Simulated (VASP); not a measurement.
# CoSi2 in VASP: notebook

The runs below take CoSi2 through relaxation of the atoms, with PBEsol.

Everything below comes from runs of VASP 6.6.1. Logs are shortened: lines on timing, memory, paths and dates and some standing lists are left out, and cuts for length are marked.

## (1) The cell of the first run

The cell holds a slab with vacuum, 9 atoms: a = 3.757 Å, b = 3.757 Å, c = 23.641 Å, α = 90.00°, β = 90.00°, γ = 90.00°.

## (2) Relaxation of the atoms, PBEsol

The input, INCAR:

```
SYSTEM = CoSi2
ALGO     = Normal         ! electronic algorithm
DIPOL    = 0.5 0.5 0.491
EDIFF    = 1E-7           ! SCF threshold, eV
EDIFFG   = -0.03          ! ionic threshold
ENCUT    = 520            ! plane-wave cutoff, eV
GGA      = PS             ! functional
GGA_COMPAT= .False.      
IBRION   = 2              ! ionic algorithm
IDIPOL   = 3            
ISIF     = 2              ! what is computed and relaxed
ISMEAR   = 0              ! smearing method
LASPH    = .True.         ! aspherical terms in the spheres
LCHARG   = .False.        ! write CHGCAR
LDIPOL   = .True.       
LREAL    = .False.        ! projectors in reciprocal space
LWAVE    = .False.        ! write WAVECAR
NELM     = 120            ! most SCF steps
NELMDL   = -8           
NELMIN   = 4            
NSW      = 90             ! ionic steps
PREC     = Accurate       ! precision mode
SIGMA    = 0.1            ! smearing width, eV
```

The input, KPOINTS:

```
k-points
0
Gamma
  8 8 1
  0 0 0
```

The input, POSCAR:

```
CoSi2
1.0
    3.7565103743      0.0000000000      0.0000000000
    0.0000000000      3.7565103743      0.0000000000
    0.0000000000      0.0000000000     23.6406348981
Si Co
6 3
Selective dynamics
Direct
    0.5000000000      0.0000000000      0.3595504113  F F F
    0.0000000000      0.5000000000      0.3595504113  F F F
    0.0000000000      0.5000000000      0.4719100823  F F F
    0.5000000000      0.0000000000      0.4719100823  F F F
    0.5000000000      0.0000000000      0.5842697532  T T T
    0.0000000000      0.5000000000      0.5842697532  T T T
    0.5000000000      0.5000000000      0.4157302468  F F F
    0.0000000000      0.0000000000      0.5280899177  T T T
    0.5000000000      0.5000000000      0.6404495887  T T T
```

Potentials or basis: VASP PAW PBE potentials, release 64 (Si, Co).

On the command line:

```bash
cat potpaw_PBE.64/Si/POTCAR potpaw_PBE.64/Co/POTCAR > POTCAR
mpirun -np 1 vasp_std > vasp.out
```

OUTCAR:

```text
SYSTEM = CoSi2
   EDIFF = 1E-7
   EDIFFG = -0.03
   ENCUT = 520
   GGA = PS
   IBRION = 2
   ISIF = 2
   ISMEAR = 0
   LASPH = .True.
   LREAL = .False.
   NELM = 120
   NELMDL = -8
   NELMIN = 4
   NSW = 90
   PREC = Accurate

 ion  position               nearest neighbor table
   1  0.500  0.000  0.360-   7 2.30   7 2.30   2 2.66   2 2.66   2 2.66   2 2.66   4 2.66
   2  0.000  0.500  0.360-   7 2.30   7 2.30   1 2.66   1 2.66   1 2.66   1 2.66   3 2.66
   3  0.000  0.500  0.472-   8 2.30   8 2.30   7 2.30   7 2.30   6 2.66   4 2.66   4 2.66   4 2.66
                             4 2.66   2 2.66
   4  0.500  0.000  0.472-   8 2.30   8 2.30   7 2.30   7 2.30   5 2.66   3 2.66   3 2.66   3 2.66
                             3 2.66   1 2.66
   5  0.500  0.000  0.584-   8 2.30   8 2.30   9 2.30   9 2.30   4 2.66   6 2.66   6 2.66   6 2.66
                             6 2.66
   6  0.000  0.500  0.584-   8 2.30   8 2.30   9 2.30   9 2.30   3 2.66   5 2.66   5 2.66   5 2.66
                             5 2.66
   7  0.500  0.500  0.416-   3 2.30   4 2.30   4 2.30   3 2.30   1 2.30   1 2.30   2 2.30   2 2.30

   8  0.000  0.000  0.528-   3 2.30   4 2.30   3 2.30   4 2.30   5 2.30   6 2.30   6 2.30   5 2.30

   9  0.500  0.500  0.640-   5 2.30   6 2.30   5 2.30   6 2.30

  LATTYP: Found a simple tetragonal cell.
 ALAT       =     3.7565103743
 C/A-ratio  =     6.2932436071

  Lattice vectors:

 A1 = (   3.7565103743,   0.0000000000,   0.0000000000)
 A2 = (   0.0000000000,   3.7565103743,   0.0000000000)
 A3 = (   0.0000000000,   0.0000000000,  23.6406348981)

Analysis of symmetry for initial positions (statically):
=====================================================================
 Subroutine PRICEL returns:
 Original cell was already a primitive cell.

 Routine SETGRP: Setting up the symmetry group for a
 simple tetragonal supercell.

 Subroutine GETGRP returns: Found  8 space group operations
 (whereof  8 operations were pure point group operations)
 out of a pool of 16 trial point group operations.

The static configuration has the point symmetry C_4v.

Analysis of symmetry for dynamics (positions and initial velocities):
=====================================================================
 Subroutine PRICEL returns:
 Original cell was already a primitive cell.

 Routine SETGRP: Setting up the symmetry group for a
 simple tetragonal supercell.

 Subroutine GETGRP returns: Found  8 space group operations
 (whereof  8 operations were pure point group operations)
 out of a pool of 16 trial point group operations.

The dynamic configuration has the point symmetry C_4v.

Analysis of constrained symmetry for selective dynamics:
=====================================================================
 Subroutine PRICEL returns:
 Original cell was already a primitive cell.

 Routine SETGRP: Setting up the symmetry group for a
 simple tetragonal supercell.

 Subroutine GETGRP returns: Found  8 space group operations
 (whereof  8 operations were pure point group operations)
 out of a pool of 16 trial point group operations.

The constrained configuration has the point symmetry C_4v.

 Subroutine INISYM returns: Found  8 space group operations
 (whereof  8 operations are pure point group operations),
 and found     1 'primitive' translations

----------------------------------------------------------------------------------------

                                     Primitive cell

  volume of cell :     333.6018

  direct lattice vectors                    reciprocal lattice vectors
     3.756510374  0.000000000  0.000000000     0.266204509  0.000000000  0.000000000
     0.000000000  3.756510374  0.000000000     0.000000000  0.266204509  0.000000000
     0.000000000  0.000000000 23.640634898     0.000000000  0.000000000  0.042300048

  length of vectors
     3.756510374  3.756510374 23.640634898     0.266204509  0.266204509  0.042300048

  position of ions in fractional coordinates (direct lattice)
     0.500000000  0.000000000  0.359550411
     0.000000000  0.500000000  0.359550411
     0.000000000  0.500000000  0.471910082
     0.500000000  0.000000000  0.471910082
     0.500000000  0.000000000  0.584269753
     0.000000000  0.500000000  0.584269753
     0.500000000  0.500000000  0.415730247
[... 35 lines left out ...]

 Subroutine IBZKPT returns following result:
 ===========================================

 Found     15 irreducible k-points:

 Following reciprocal coordinates:
            Coordinates               Weight
  0.000000  0.000000  0.000000      1.000000
  0.125000  0.000000  0.000000      4.000000
  0.250000  0.000000  0.000000      4.000000
  0.375000  0.000000  0.000000      4.000000
  0.500000  0.000000  0.000000      2.000000
  0.125000  0.125000  0.000000      4.000000
  0.250000  0.125000  0.000000      8.000000
  0.375000  0.125000  0.000000      8.000000
  0.500000  0.125000  0.000000      4.000000
  0.250000  0.250000  0.000000      4.000000
  0.375000  0.250000  0.000000      8.000000
  0.500000  0.250000  0.000000      4.000000
  0.375000  0.375000  0.000000      4.000000
  0.500000  0.375000  0.000000      4.000000
  0.500000  0.500000  0.000000      1.000000
   k-points           NKPTS =     15   k-points in BZ     NKDIM =     15   number of bands    NBANDS=     30
   number of dos      NEDOS =    301   number of ions     NIONS =      9
   total plane-waves  NPLWV = 141120
   dimension x,y,z NGX =    28 NGY =   28 NGZ =  180
   dimension x,y,z NGXF=    56 NGYF=   56 NGZF=  360
   ions per type =               6   3
   NGX,Y,Z   is equivalent  to a cutoff of  12.39, 12.39, 12.66 a.u.
   NGXF,Y,Z  is equivalent  to a cutoff of  24.78, 24.78, 25.32 a.u.
 SYSTEM =  CoSi2
   PREC   = accura    normal or accurate (medium, high low for compatibility)
   ISTART =      0    job   : 0-new  1-cont  2-samecut
   ICHARG =      2    charge: 1-file 2-atom 10-const
   ISPIN  =      1    spin polarized calculation?
   LNONCOLLINEAR =      F non collinear calculations
   LSORBIT =      F    spin-orbit coupling
   LASPH  =      T    aspherical Exc in radial PAW
   ENCUT  =  520.0 eV  38.22 Ry    6.18 a.u.   6.98  6.98 43.96*2*pi/ulx,y,z
   NELM   =    120;   NELMIN=  4; NELMDL= -8     # of ELM steps
   EDIFF  = 0.1E-06   stopping-criterion for ELM
   LREAL  =      F    real-space projection
   EDIFFG = -.3E-01   stopping-criterion for IOM
   NSW    =     90    number of steps for IOM
   IBRION =      2    ionic relax: 0-MD 1-quasi-New 2-CG
   NFREE  =      1    steps in history (QN), initial steepest desc. (CG)
   ISIF   =      2    stress and relaxation
   ISYM   =      2    0-nonsym 1-usesym 2-fastsym
   POTIM  = 0.5000    time-step for ionic-motion
   TEBEG  =    0.0;   TEEND  =   0.0 temperature during run
   PSTRESS=    0.0 pullay stress
   NELECT =      51.0000    total number of electrons
   NUPDOWN=      -1.0000    fix difference up-down
   EMIN   =  10.00;   EMAX   =-10.00  energy-range for DOS
   EFERMI =   0.00;   METHOD = LEGACY
   ISMEAR =     0;   SIGMA  =   0.10  broadening in eV -4-tet -1-fermi 0-gaus
   EFERMI_NEDOS =   21; number of points for ismear=-14 and -15
   IALGO  =     38    algorithm
   IMIX   =      4    mixing-type and parameters
     AMIX     =   0.40;   BMIX     =  1.00
     AMIX_MAG =   1.60;   BMIX_MAG =  1.00
  volume/ion in A,a.u.               =      37.07       250.14
  Fermi-wavevector in a.u.,A,eV,Ry     =   0.875364  1.654198 10.425634  0.766262
  Thomas-Fermi vector in A             =   1.995025
   LORBIT       =      0    0 simple, 1 ext, 2 COOP (PROOUT), +10 PAW based schemes
   GGA     = PS    functional components
   LHFCALC =     F    Hartree Fock is set to
   AEXX    =    0.0000 exact exchange contribution
   IVDW    =     0    specifies the selected vdW correction
   LEPSILON=     F    determine dielectric tensor
   LRPA    =     F    only Hartree local field effects (RPA)
 conjugate gradient relaxation of ions
 non-spin polarized calculation
 Gauss-broadening in eV      SIGMA  =   0.10
  energy-cutoff  :      520.00
  volume of cell :      333.60
 maximum number of plane-waves:      9028
 NGX is ok and might be reduce to    28
   NGX = 13   NGY = 13   NGZ = 87

 dipolmoment           0.000000      0.000000      0.032692 electrons x Angstroem

--------------------------------------- Ionic step        1  -------------------------------------------

 number of electron      50.9999992 magnetization

 Free energy of the ion-electron system (eV)
  ---------------------------------------------------
  ext. energy  EPLUGINS =         0.00000000
  ---------------------------------------------------
  free energy    TOTEN  =       -58.26271005 eV

  energy without entropy =      -58.22554161  energy(sigma->0) =      -58.24412583

------------------------ aborting loop because EDIFF is reached ----------------------------------------

  FORCE on cell =-STRESS in cart. coord.  units (eV):
  Direction    XX          YY          ZZ          XY          YZ          ZX
  --------------------------------------------------------------------------------------
  -------------------------------------------------------------------------------------
  Total       -4.1504449     -4.1504449     -1.5994144      0.0000000      0.0000000      0.0000000
  in kB      -19.9331952    -19.9331952     -7.6814511      0.0000000      0.0000000      0.0000000
  external PRESSURE =     -15.8492805 kB  Pullay stress =       0.0000000 kB
[... 202 lines left out ...]
--------------------------------------- Ionic step        6  -------------------------------------------

 number of electron      50.9999991 magnetization

 dipolmoment           0.000000      0.000000     -0.056964 electrons x Angstroem

 Free energy of the ion-electron system (eV)
  ---------------------------------------------------
  ext. energy  EPLUGINS =         0.00000000
  ---------------------------------------------------
  free energy    TOTEN  =       -58.31922907 eV

  energy without entropy =      -58.28338567  energy(sigma->0) =      -58.30130737

 E-fermi :   0.5842     XC(G=0):  -4.8946

 val. band max:        0.5579577402   @ k =   0.5000   0.3750   0.0000
 cond. band min:       0.5991509566   @ k =   0.2500   0.2500   0.0000
 fundamental gap:      0.0411932164
 Fermi energy:         0.5842303592

 k-point     1 :       0.0000    0.0000    0.0000
  band No.  band energies     occupation
      1     -12.2545      2.00000
      2     -10.9221      2.00000
      3      -9.2195      2.00000
      4      -5.5410      2.00000
      5      -5.4026      2.00000
      6      -4.5110      2.00000
[... 484 lines left out ...]
     29       0.1095      2.00000
     30       3.3739      0.00000

------------------------ aborting loop because EDIFF is reached ----------------------------------------

 vacuum level on the upper side and lower side of the slab       (xc-potential included)        -0.364         0.350

  FORCE on cell =-STRESS in cart. coord.  units (eV):
  Direction    XX          YY          ZZ          XY          YZ          ZX
  --------------------------------------------------------------------------------------
  -------------------------------------------------------------------------------------
  Total       -3.4739401     -3.4739401     -0.5777642      0.0000000      0.0000000      0.0000000
  in kB      -16.6841692    -16.6841692     -2.7748076      0.0000000      0.0000000      0.0000000
  external PRESSURE =     -12.0477153 kB  Pullay stress =       0.0000000 kB
[... 24 lines left out ...]
  FREE ENERGIE OF THE ION-ELECTRON SYSTEM (eV)
  ---------------------------------------------------
  free  energy   TOTEN  =       -58.3192290703 eV

  energy  without entropy=      -58.2833856654  energy(sigma->0) =      -58.30130737

 reached required accuracy - stopping structural energy minimisation

 vacuum level on the upper side and lower side of the slab         4.675         5.404
```

It took 18 min on 1 thread of AMD EPYC 9R14 (Zen 4), shared host; peak memory 0.44 GiB.

What came out:

| Quantity | Value |
| --- | --- |
| Free energy | -58.3192 eV |
| Energy gained by relaxing | 6.3 meV/atom |
| Ionic steps | 6 |
| Band gap on the k mesh | zero (an odd number of electrons rules out a gap without spin polarisation) |

Step by step:
```
step  energy change (eV)  largest force on free atoms (eV/Å)  pressure (GPa)
   1              0.0000                              1.0131           -1.58
   2             -0.0543                              0.2163           -1.32
   3             -0.0562                              0.0335           -1.25
   4             -0.0562                              0.0348           -1.24
   5             -0.0563                              0.0327           -1.23
   6             -0.0565                              0.0263           -1.20
```

Final structure:
```yaml
crystal:
  lattice:
    - [3.75651, 0.00000, 0.00000]
    - [0.00000, 3.75651, 0.00000]
    - [0.00000, 0.00000, 23.64063]
  atoms:
    - { symbol: Si, position: [0.50000, 0.00000, 0.35955] }
    - { symbol: Si, position: [0.00000, 0.50000, 0.35955] }
    - { symbol: Si, position: [0.00000, 0.50000, 0.47191] }
    - { symbol: Si, position: [0.50000, 0.00000, 0.47191] }
    - { symbol: Si, position: [0.50000, 0.00000, 0.58566] }
    - { symbol: Si, position: [0.00000, 0.50000, 0.58566] }
    - { symbol: Co, position: [0.50000, 0.50000, 0.41573] }
    - { symbol: Co, position: [0.00000, 0.00000, 0.52739] }
    - { symbol: Co, position: [0.50000, 0.50000, 0.63762] }
```

Caveat: the PAW data sets were made with another functional, which shifts forces and pressure a little; the run has no spin polarisation. Spin polarisation is off, so any magnetic state and its effect on volume and gap are missing.

## (3) Relaxation of the atoms, PBEsol

INCAR, as its differences from that of step 2:

```diff
@@ -1,5 +1,5 @@
 SYSTEM = CoSi2
-ALGO     = Normal         ! electronic algorithm
+ALGO     = Fast           ! electronic algorithm
 DIPOL    = 0.5 0.5 0.491
-EDIFF    = 1E-7           ! SCF threshold, eV
+EDIFF    = 1E-6           ! SCF threshold, eV
 EDIFFG   = -0.03          ! ionic threshold
@@ -7,3 +7,2 @@
 GGA      = PS             ! functional
-GGA_COMPAT= .False.      
 IBRION   = 2              ! ionic algorithm
@@ -17,5 +16,3 @@
 LWAVE    = .False.        ! write WAVECAR
-NELM     = 120            ! most SCF steps
-NELMDL   = -8           
-NELMIN   = 4            
+NELM     = 60             ! most SCF steps
 NSW      = 90             ! ionic steps
```

KPOINTS is that of step 2.

The input, POSCAR:

```
CoSi2
1.0
    3.7565103784      0.0000000000      0.0000000000
    0.0000000000      3.7565103784      0.0000000000
    0.0000000000      0.0000000000     23.6406349055
Si Co
6 3
Selective dynamics
Direct
    0.5000000000      0.0000000000      0.3595504111  F F F
    0.0000000000      0.5000000000      0.3595504111  F F F
    0.0000000000      0.5000000000      0.4719100822  F F F
    0.5000000000      0.0000000000      0.4719100822  F F F
    0.5000000000      0.0000000000      0.5842697533  T T T
    0.0000000000      0.5000000000      0.5842697533  T T T
    0.5000000000      0.5000000000      0.4157302467  F F F
    0.0000000000      0.0000000000      0.5280899178  T T T
    0.5000000000      0.5000000000      0.6404495889  T T T
```

Potentials or basis: VASP PAW PBE potentials, release 64 (Si, Co).

On the command line:

```bash
cat potpaw_PBE.64/Si/POTCAR potpaw_PBE.64/Co/POTCAR > POTCAR
mpirun -np 1 vasp_std > vasp.out
```

Run time: 15 min. Hardware: 1 thread of Oxide Virtual Turin-like, shared host; peak memory 0.44 GiB.

It converged, with:

| Item | Value |
| --- | --- |
| Free energy | -58.3192 eV |
| Energy gained by relaxing | 43.3 meV/atom |
| Ionic steps | 6 |
| Band gap on the k mesh | zero (an odd number of electrons rules out a gap without spin polarisation) |

Step by step:
```
step  energy change (eV)  largest force on free atoms (eV/Å)  pressure (GPa)
   1              0.0000                              0.9164           -0.19
   2             -0.3854                              0.2939           -1.35
   3             -0.3856                              0.2855           -1.36
   4             -0.3872                              0.2215           -1.32
   5             -0.3894                              0.0632           -1.24
   6             -0.3896                              0.0220           -1.20
```

Final structure:
```yaml
crystal:
  lattice:
    - [3.75651, 0.00000, 0.00000]
    - [0.00000, 3.75651, 0.00000]
    - [0.00000, 0.00000, 23.64063]
  atoms:
    - { symbol: Si, position: [0.50000, 0.00000, 0.35955] }
    - { symbol: Si, position: [0.00000, 0.50000, 0.35955] }
    - { symbol: Si, position: [0.00000, 0.50000, 0.47191] }
    - { symbol: Si, position: [0.50000, 0.00000, 0.47191] }
    - { symbol: Si, position: [0.50000, 0.00000, 0.58568] }
    - { symbol: Si, position: [0.00000, 0.50000, 0.58568] }
    - { symbol: Co, position: [0.50000, 0.50000, 0.41573] }
    - { symbol: Co, position: [0.00000, 0.00000, 0.52739] }
    - { symbol: Co, position: [0.50000, 0.50000, 0.63769] }
```

Levels at points of the mesh, in eV from the Fermi level:
| k point | band 22 | band 23 | band 24 | band 25 | band 26 | band 27 | band 28 | band 29 |
| --- | --- | --- | --- | --- | --- | --- | --- | --- |
| (0.00, 0.00, 0.00) | -0.86 | 0.06 | 0.06 | 0.11 | 0.66 | 1.50 | 1.91 | 2.12 |
| (0.50, 0.00, 0.00) | -0.95 | -0.94 | -0.34 | 0.02 | 0.24 | 0.89 | 1.72 | 1.87 |
| (0.50, 0.50, 0.00) | -1.17 | -1.13 | -0.91 | -0.91 | -0.82 | -0.60 | -0.47 | -0.47 |

Caveat: the PAW data sets were made with another functional, which shifts forces and pressure a little; the run has no spin polarisation. Spin polarisation is off, so any magnetic state and its effect on volume and gap are missing.

The gap in the log of VASP goes by the Fermi energy; the results here count the filled bands.